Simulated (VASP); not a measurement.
Input of a VASP 6.6.1 run:

INCAR

```
ALGO     = Normal         # electronic algorithm
EDIFF    = 1E-6           # SCF threshold, eV
ENCUT    = 520            # plane-wave cutoff, eV
GGA      = CA             # functional
ISIF     = 2              # what is computed and relaxed
ISMEAR   = 0              # smearing method
LASPH    = True           # aspherical terms in the spheres
LCHARG   = True           # write CHGCAR
LELF     = True           # ELF
LREAL    = False          # projectors in reciprocal space
LVHAR    = True         
LWAVE    = False          # write WAVECAR
NBANDS   = 29             # bands
NELM     = 80             # most SCF steps
PREC     = Accurate       # precision mode
SIGMA    = 0.03           # smearing width, eV
```

The input KPOINTS:

```
k-points
0
Gamma
  10 10 10
```

Contents of POSCAR:

```
Al2Ru
1.0
    0.0000000000      3.8920315624      4.2788038554
    2.3633239428      0.0000000000      4.2788038554
    2.3633239428      3.8920315624      0.0000000000
Al Ru
4 2
Direct
    0.0788992938      0.4211007062      0.0788992938
    0.4211007062      0.0788992938      0.4211007062
    0.1711007062      0.8288992938      0.1711007062
    0.8288992938      0.1711007062      0.8288992938
    0.7500000000      0.7500000000      0.7500000000
    0.5000000000      0.5000000000      0.5000000000
```

Potentials or basis: VASP PAW LDA potentials, release 64 (Al, Ru_pv).

Launch:

```sh
$ cat potpaw_LDA.64/Al/POTCAR potpaw_LDA.64/Ru_pv/POTCAR > POTCAR
$ mpirun -np 1 vasp_std > vasp.out
```

Task: Estimate the pressure.

Result: 4.6 GPa.

Task: Estimate the largest force.

Result: 0.088 eV/Å.

Stress tensor (GPa, compression positive):
```
-1.46  0.00  0.00
 0.00  7.29  0.00
 0.00  0.00  7.86
```

Caveat: the stress differs along the axes, from -1 to 8 GPa.

Time and hardware: the LDA single point behind this (6 atoms in its input) took 3.5 min on one MPI rank of AMD EPYC 9R45 (Zen 5). The host was shared with other jobs, which can slow a run.
